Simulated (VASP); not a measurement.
A run of VASP 6.6.1 is set up as follows.

File INCAR:

```
SYSTEM = GaP
PREC     = Accurate       ! precision mode
ENCUT    = 500            ! plane-wave cutoff, eV
EDIFF    = 1E-6           ! SCF threshold, eV
ISMEAR   = 0              ! smearing method
SIGMA    = 0.01           ! smearing width, eV
LREAL    = .False.        ! projectors in reciprocal space
LASPH    = .True.         ! aspherical terms in the spheres
NELM     = 120            ! most SCF steps
ALGO     = Normal         ! electronic algorithm
ISIF     = 2              ! what is computed and relaxed
LWAVE    = .False.        ! write WAVECAR
LCHARG   = .False.        ! write CHGCAR
GGA      = PS             ! functional
IVDW     = 12             ! dispersion correction
NBANDS   = 86             ! bands
GGA_COMPAT= .False.
```

File KPOINTS:

```
regular mesh
0
Gamma
  2 2 2
  0 0 0
```

File POSCAR:

```
GaP
1.0
    0.0000000000      5.4505000000      5.4505000000
    5.4505000000      0.0000000000      5.4505000000
    5.4505000000      5.4505000000      0.0000000000
Ga P
8 8
Direct
    0.0000000000      0.0000000000      0.0000000000
    0.0000000000      0.0000000000      0.5000000000
    0.0000000000      0.5000000000      0.0000000000
    0.0000000000      0.5000000000      0.5000000000
    0.5000000000      0.0000000000      0.0000000000
    0.5000000000      0.0000000000      0.5000000000
    0.5000000000      0.5000000000      0.0000000000
    0.5000000000      0.5000000000      0.5000000000
    0.1250000000      0.1250000000      0.1250000000
    0.1250000000      0.1250000000      0.6250000000
    0.1250000000      0.6250000000      0.1250000000
    0.1250000000      0.6250000000      0.6250000000
    0.6250000000      0.1250000000      0.1250000000
    0.6250000000      0.1250000000      0.6250000000
    0.6250000000      0.6250000000      0.1250000000
    0.6250000000      0.6250000000      0.6250000000
```

Potentials or basis: VASP PAW PBE potentials, release 64 (Ga_d, P).

Command:

```console
$ cat potpaw_PBE.64/Ga_d/POTCAR potpaw_PBE.64/P/POTCAR > POTCAR
$ mpirun -np 1 vasp_std > vasp.out
```

Question: What does it give for the band gap on the k mesh?

Answer: 1.48 eV.

Question: Predict the pressure.

Answer: -2.4 GPa.

Caveat: the k points lie up to 0.50 Å⁻¹ apart; the PAW data sets were made with another functional, which shifts forces and pressure a little.

Time and hardware: the PBEsol+D3(BJ) single point behind this (16 atoms in its input) took 2 min of wall time on one MPI rank of AMD EPYC 7R13 (Zen 3). The host was shared with other jobs, which can slow a run.
